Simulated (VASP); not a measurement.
# Al3CoRu2 (P-3m1) in VASP: a series of runs, part 2 of 2

VASP 6.6.1.

## Step 4: Single point, PBE

INCAR reads:

```
  PREC = Accurate
  ENCUT = 520
  EDIFF = 1E-6
  ISMEAR = 0
  SIGMA = 0.1
  LREAL = F
  LASPH = T
  NELM = 80
  ALGO = Fast
  ISIF = 2
  LWAVE = F
  LCHARG = T
  GGA = PE
  LELF = T
  LVHAR = T
  NBANDS = 32
```

KPOINTS reads:

```
regular mesh
0
Gamma
  12 12 8
```

POSCAR reads:

```
Al3CoRu2
1.0
    4.1854437928      0.0000000000      0.0000000000
   -2.0927218964      3.6247006506      0.0000000000
    0.0000000000      0.0000000000      5.1306291521
Al Co Ru
3 1 2
Direct
    0.6666666667      0.3333333333      0.8364416878
    0.3333333333      0.6666666667      0.1635583122
    0.0000000000      0.0000000000      0.5000000000
    0.0000000000      0.0000000000      0.0000000000
    0.6666666667      0.3333333333      0.3285114865
    0.3333333333      0.6666666667      0.6714885135
```

Potentials or basis: VASP PAW PBE potentials, release 64 (Al, Co, Ru_pv).

Launch:

```console
$ cat potpaw_PBE.64/Al/POTCAR potpaw_PBE.64/Co/POTCAR potpaw_PBE.64/Ru_pv/POTCAR > POTCAR
$ mpirun -np 1 vasp_std > vasp.out
```

OUTCAR:

```text
PREC = Accurate
   ENCUT = 520
   EDIFF = 1E-6
   ISMEAR = 0
   LREAL = F
   LASPH = T
   NELM = 80
   ISIF = 2
   GGA = PE

 ion  position               nearest neighbor table
   1  0.667  0.333  0.836-   5 2.52   4 2.56   4 2.56   4 2.56   6 2.56   6 2.56   6 2.56   5 2.61
                             2 2.94   2 2.94   2 2.94   3 2.97   3 2.97   3 2.97
   2  0.333  0.667  0.164-   6 2.52   4 2.56   4 2.56   4 2.56   5 2.56   5 2.56   5 2.56   6 2.61
                             1 2.94   1 2.94   1 2.94   3 2.97   3 2.97   3 2.97
   3  0.000  0.000  0.500-   4 2.57   4 2.57   6 2.57   5 2.57   6 2.57   5 2.57   5 2.57   6 2.57
                             1 2.97   2 2.97   2 2.97   1 2.97   2 2.97   1 2.97
   4  0.000  0.000  0.000-   1 2.56   2 2.56   2 2.56   1 2.56   1 2.56   2 2.56   3 2.57   3 2.57
                             6 2.95   5 2.95   5 2.95   6 2.95   5 2.95   6 2.95
   5  0.667  0.333  0.329-   1 2.52   2 2.56   2 2.56   2 2.56   3 2.57   3 2.57   3 2.57   1 2.61
                             4 2.95   4 2.95   4 2.95   6 2.99   6 2.99   6 2.99
   6  0.333  0.667  0.671-   2 2.52   1 2.56   1 2.56   1 2.56   3 2.57   3 2.57   3 2.57   2 2.61
                             4 2.95   4 2.95   4 2.95   5 2.99   5 2.99   5 2.99

  LATTYP: Found a hexagonal cell.
 ALAT       =     4.1854437928
 C/A-ratio  =     1.2258267955

  Lattice vectors:

 A1 = (   4.1854437928,   0.0000000000,   0.0000000000)
[... 190 lines left out ...]
 fundamental gap:      0.0036068647
 Fermi energy:        10.3106092053

 k-point     1 :       0.0000    0.0000    0.0000
  band No.  band energies     occupation
      1     -31.5336      2.00000
      2     -31.5156      2.00000
      3     -31.5156      2.00000
      4     -31.4436      2.00000
      5     -31.4358      2.00000
      6     -31.4358      2.00000
[... 829 lines left out ...]
     31      16.3556      0.00000
     32      16.9024      0.00000

 [... further k-points ...]
[... 5 lines left out ...]
  --------------------------------------------------------------------------------------
  -------------------------------------------------------------------------------------
  Total        0.3214158      0.3214158      0.3235499      0.0000000      0.0000000      0.0000000
  in kB        6.6159706      6.6159706      6.6598987      0.0000000      0.0000000      0.0000000
  external PRESSURE =       6.6306133 kB  Pullay stress =       0.0000000 kB

 VOLUME and BASIS-vectors are now :
 -----------------------------------------------------------------------------
  energy-cutoff  :      520.00
  volume of cell :       77.84
      direct lattice vectors                 reciprocal lattice vectors
     4.185443793  0.000000000  0.000000000     0.238923290  0.137942426  0.000000000
    -2.092721896  3.624700651  0.000000000     0.000000000  0.275884851  0.000000000
     0.000000000  0.000000000  5.130629152     0.000000000  0.000000000  0.194907870

 POSITION                                       TOTAL-FORCE (eV/Angst)
 -----------------------------------------------------------------------------------
      2.09272      1.20823      4.29147        -0.000000      0.000000      0.002368
     -0.00000      2.41647      0.83916         0.000000     -0.000000     -0.002368
      0.00000      0.00000      2.56531         0.000000      0.000000      0.000000
      0.00000      0.00000      0.00000         0.000000      0.000000      0.000000
      2.09272      1.20823      1.68547        -0.000000      0.000000      0.004134
     -0.00000      2.41647      3.44516         0.000000     -0.000000     -0.004134
 -----------------------------------------------------------------------------------
    total drift:                               -0.000000     -0.000000     -0.000000

  FREE ENERGIE OF THE ION-ELECTRON SYSTEM (eV)
  ---------------------------------------------------
  free  energy   TOTEN  =       -40.5441846027 eV

  energy  without entropy=      -40.5203529274  energy(sigma->0) =      -40.53226877
```

OSZICAR:

```text
N       E                     dE             d eps       ncg     rms          rms(c)
DAV:   1     0.393434993549E+03    0.39343E+03   -0.23668E+04  9048   0.148E+03
DAV:   2    -0.245341107791E+02   -0.41797E+03   -0.39825E+03  8592   0.401E+02
DAV:   3    -0.436828848747E+02   -0.19149E+02   -0.18007E+02 10248   0.898E+01
DAV:   4    -0.441947544659E+02   -0.51187E+00   -0.51040E+00 10024   0.150E+01
[... 10 lines left out ...]
RMM:  15    -0.405441894887E+02   -0.43477E-04   -0.45239E-04 11244   0.869E-02    0.604E-02
RMM:  16    -0.405441893733E+02    0.11543E-06   -0.37896E-05 10142   0.236E-02    0.536E-02
RMM:  17    -0.405441747773E+02    0.14596E-04   -0.20301E-05  8731   0.326E-02    0.332E-02
RMM:  18    -0.405441845323E+02   -0.97550E-05   -0.20002E-05  8486   0.396E-02    0.426E-02
RMM:  19    -0.405441846027E+02   -0.70381E-07   -0.76103E-06  8670   0.137E-02
   1 F= -.40544185E+02 E0= -.40532269E+02  d E =-.238317E-01
```

stdout:

```text
POSCAR found type information on POSCAR AlCoRu
 POSCAR found :  3 types and       6 ions
 scaLAPACK will be used
 LDA part: xc-table for (Slater+PW92), standard interpolation
 POSCAR, INCAR and KPOINTS ok, starting setup
 FFT: planning ... GRIDC
 FFT: planning ... GRID_SOFT
 FFT: planning ... GRID
 WAVECAR not read
 entering main loop
```

Run time: 2.9 min. Hardware: 1 thread of AMD EPYC 9R45 (Zen 5), shared host; peak memory 0.39 GiB.

Results:

```
Free energy            : -40.5442 eV
Pressure               : 0.7 GPa
Largest force          : 0.004 eV/Å
Band gap on the k mesh : zero (bands 23 and 24 overlap by 1.71 eV)
```

Forces on the atoms (eV/Å):
```
Al   0.000  0.000  0.002
Al   0.000  0.000 -0.002
Al   0.000  0.000  0.000
Co   0.000  0.000  0.000
Ru   0.000  0.000  0.004
Ru   0.000  0.000 -0.004
```

Caveat: the run has no spin polarisation. Spin polarisation is off, so any magnetic state and its effect on volume and gap are missing.

## Step 5: Single point, PBE

INCAR reads:

```
SYSTEM = Al3CoRu2
  PREC = Accurate
  ENCUT = 520
  EDIFF = 1E-6
  ISMEAR = -1
  SIGMA = 0.15
  LREAL = .FALSE.
  LASPH = .TRUE.
  NELM = 100
  ALGO = Fast
  ISIF = 2
  LWAVE = .FALSE.
  LCHARG = .FALSE.
  GGA = PE
  NBANDS = 32
```

KPOINTS reads:

```
regular mesh
0
G
  12 12 8
  0 0 0
```

POSCAR reads:

```
Al3CoRu2
1.0
    4.1884348983      0.0000000000      0.0000000000
   -2.0942174492      3.6272910241      0.0000000000
    0.0000000000      0.0000000000      5.1323445803
Al Co Ru
3 1 2
Direct
    0.6666666667      0.3333333333      0.8360596463
    0.3333333333      0.6666666667      0.1639403537
    0.0000000000      0.0000000000      0.5000000000
    0.0000000000      0.0000000000      0.0000000000
    0.6666666667      0.3333333333      0.3282248985
    0.3333333333      0.6666666667      0.6717751015
```

Launch:

```console
$ cat potpaw_PBE.64/Al/POTCAR potpaw_PBE.64/Co/POTCAR potpaw_PBE.64/Ru_pv/POTCAR > POTCAR
$ mpirun -np 1 vasp_std > vasp.out
```

Wall time 2.9 min (1 thread of AMD EPYC 9R45 (Zen 5), shared host); peak memory 0.39 GiB.

The run converged. Its results:

```
Free energy            : -40.6868 eV
Pressure               : -0.1 GPa
Largest force          : 0.006 eV/Å
Band gap on the k mesh : zero (bands 23 and 24 overlap by 1.71 eV)
```

Forces in eV/Å, atoms in the order of the input:
```
Al   0.000  0.000  0.001
Al   0.000  0.000 -0.001
Al   0.000  0.000  0.000
Co   0.000  0.000  0.000
Ru   0.000  0.000  0.006
Ru   0.000  0.000 -0.006
```

Levels at points of the mesh, in eV from the Fermi level:
| k point | band 20 | band 21 | band 22 | band 23 | band 24 | band 25 | band 26 | band 27 |
| --- | --- | --- | --- | --- | --- | --- | --- | --- |
| (0.00, 0.00, 0.00) | -0.62 | -0.46 | -0.14 | -0.14 | -0.11 | 4.03 | 4.03 | 4.49 |
| (0.50, 0.00, 0.00) | -1.13 | -1.06 | -0.93 | -0.74 | -0.70 | 0.89 | 1.96 | 3.19 |
| (0.00, 0.00, 0.50) | -0.80 | -0.80 | 0.89 | 0.89 | 2.93 | 3.49 | 3.49 | 3.59 |
| (0.50, 0.00, 0.50) | -0.90 | -0.86 | -0.83 | -0.73 | 0.02 | 1.55 | 2.31 | 3.20 |

Caveat: the run has no spin polarisation. Spin polarisation is off, so any magnetic state and its effect on volume and gap are missing.

## Step 6: Single point, PBE, collinear spin, ferromagnetic start

INCAR reads:

```
SYSTEM = Al3CoRu2
PREC = Accurate
ENCUT = 520
EDIFF = 1E-6
ISMEAR = 0
SIGMA = 0.1
LREAL = .False.
LASPH = .True.
NELM = 150
ALGO = Normal
ISIF = 2
LWAVE = .False.
LCHARG = .True.
ISPIN = 2
MAGMOM = 0 0 0 3 0 0
LORBIT = 11
LMAXMIX = 4
GGA = PE
LELF = .True.
LVHAR = .True.
NBANDS = 36
```

KPOINTS reads:

```
Automatic mesh
0
Gamma
  6 6 4
  0 0 0
```

POSCAR reads:

```
Al3CoRu2
1.0
    4.1888983506     -0.0000000028      0.0000000000
   -2.0944491728      3.6276923869      0.0000000000
    0.0000000000      0.0000000000      5.1232872826
Al Co Ru
3 1 2
Direct
    0.6666666667      0.3333333333      0.8363951166
    0.3333333333      0.6666666667      0.1636048834
    0.0000000000      0.0000000000      0.5000000000
    0.0000000000      0.0000000000      0.0000000000
    0.6666666667      0.3333333333      0.3282914840
    0.3333333333      0.6666666667      0.6717085160
```

Potentials or basis: VASP PAW PBE potentials, release 64 (Al, Co, Ru_pv).

Launch:

```console
$ cat potpaw_PBE.64/Al/POTCAR potpaw_PBE.64/Co/POTCAR potpaw_PBE.64/Ru_pv/POTCAR > POTCAR
$ mpirun -np 1 vasp_std > vasp.out
```

It took 83 s on 1 thread of AMD EPYC 9R45 (Zen 5), shared host; peak memory 0.26 GiB.

Results (log left out):

* Free energy: -40.5246 eV
* Pressure: -0.2 GPa
* Largest force: 0.010 eV/Å
* Band gap on the k mesh: zero (filled and empty bands overlap)
* Net moment: 0.00 μB per cell
* Valence electrons inside the program's atomic spheres: Al 0.81; Co 8.29; Ru 12.84

Forces on the atoms (eV/Å):
```
Al   0.000  0.000  0.009
Al   0.000  0.000 -0.009
Al   0.000  0.000  0.000
Co   0.000  0.000  0.000
Ru   0.000  0.000  0.010
Ru   0.000  0.000 -0.010
```

Levels at points of the mesh, in eV from the Fermi level:
Spin up:
```csv
k point,band 20,band 21,band 22,band 23,band 24,band 25,band 26,band 27
"(0.00, 0.00, 0.00)",-0.54,-0.41,-0.06,-0.06,-0.04,4.08,4.08,4.55
"(0.50, 0.00, 0.00)",-1.08,-0.98,-0.85,-0.69,-0.62,0.96,2.03,3.25
"(0.00, 0.00, 0.50)",-0.71,-0.71,0.96,0.96,2.98,3.53,3.53,3.66
"(0.50, 0.00, 0.50)",-0.85,-0.81,-0.75,-0.65,0.09,1.61,2.37,3.25
```
Spin down:
| k point | band 20 | band 21 | band 22 | band 23 | band 24 | band 25 | band 26 | band 27 |
| --- | --- | --- | --- | --- | --- | --- | --- | --- |
| (0.00, 0.00, 0.00) | -0.54 | -0.41 | -0.06 | -0.06 | -0.04 | 4.08 | 4.08 | 4.55 |
| (0.50, 0.00, 0.00) | -1.08 | -0.98 | -0.85 | -0.69 | -0.62 | 0.96 | 2.03 | 3.25 |
| (0.00, 0.00, 0.50) | -0.71 | -0.71 | 0.96 | 0.96 | 2.98 | 3.53 | 3.53 | 3.66 |
| (0.50, 0.00, 0.50) | -0.85 | -0.81 | -0.75 | -0.65 | 0.10 | 1.61 | 2.37 | 3.25 |

Caveat: the moments typed at the start vanished in this run.

## Step 7: Summary

```tsv
task	cell	cutoff (eV)	smearing	gap on the mesh (eV)	pressure (GPa)	largest force (eV/Å)
relaxation of cell and atoms	relaxed from a = 4.189, b = 4.189, c = 5.123 Å, angles 90.0, 90.0, 120.0°, 6 atoms, atomic positions A	600	gaussian 0.1 eV	none	-0.1	0.01
single point	a = 4.185, b = 4.185, c = 5.131 Å, angles 90.0, 90.0, 120.0°, 6 atoms, atomic positions B	520	gaussian 0.1 eV	none	0.7	-
single point	a = 4.188, b = 4.188, c = 5.132 Å, angles 90.0, 90.0, 120.0°, 6 atoms, atomic positions C	520	fermi-dirac 0.15 eV	none	-0.1	0.01
```

Alike in all rows: level PBE; potentials or basis VASP PAW PBE potentials, release 64 (Al, Co, Ru_pv); no spin polarisation; k mesh 12 × 12 × 8.

Caveats: the run has no spin polarisation.

Total energies depend on the potentials used, so only differences within one code and one set of settings carry meaning.

The gap in the log of VASP goes by the Fermi energy; the results here count the filled bands.